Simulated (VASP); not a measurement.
A run of VASP 6.6.1 is set up as follows.

Contents of INCAR:

```
SYSTEM = RaSi
ALGO = Normal
EDIFF = 1E-6
ENCUT = 500
GGA = PS
GGA_COMPAT = .FALSE.
ISIF = 2
ISMEAR = 0
LASPH = .TRUE.
LCHARG = .FALSE.
LREAL = .FALSE.
LWAVE = .FALSE.
NBANDS = 14
NELM = 120
PREC = Accurate
SIGMA = 0.05
```

Contents of KPOINTS:

```
k-points
0
G
  8 8 8
  0 0 0
```

File POSCAR:

```
RaSi
1.0
    4.0446653615      0.0000000000      0.0000000000
    0.0000000000      4.0446653615      0.0000000000
    0.0000000000      0.0000000000      4.0446653615
Ra Si
1 1
Direct
    0.0000000000      0.0000000000      0.0000000000
    0.5000000000      0.5000000000      0.5000000000
```

Potentials or basis: VASP PAW PBE potentials, release 64 (Ra_sv, Si).

The run is started by

```sh
$ cat potpaw_PBE.64/Ra_sv/POTCAR potpaw_PBE.64/Si/POTCAR > POTCAR
$ mpirun -np 1 vasp_std > vasp.out
```

Question: Estimate the pressure.

Answer: -0.1 GPa.

Question: What does it give for the band gap on the k mesh?

Answer: Zero (bands 7 and 8 overlap by 3.16 eV).

Caveat: the PAW data sets were made with another functional, which shifts forces and pressure a little; spin-orbit coupling is left out, which moves the levels of the heavy elements.

Run time: the PBEsol single point behind this (2 atoms in its input) took 22 s of wall time on one MPI rank of Intel Xeon Platinum 8259CL (Skylake/Cascade Lake). The host was shared with other jobs, which can slow a run.
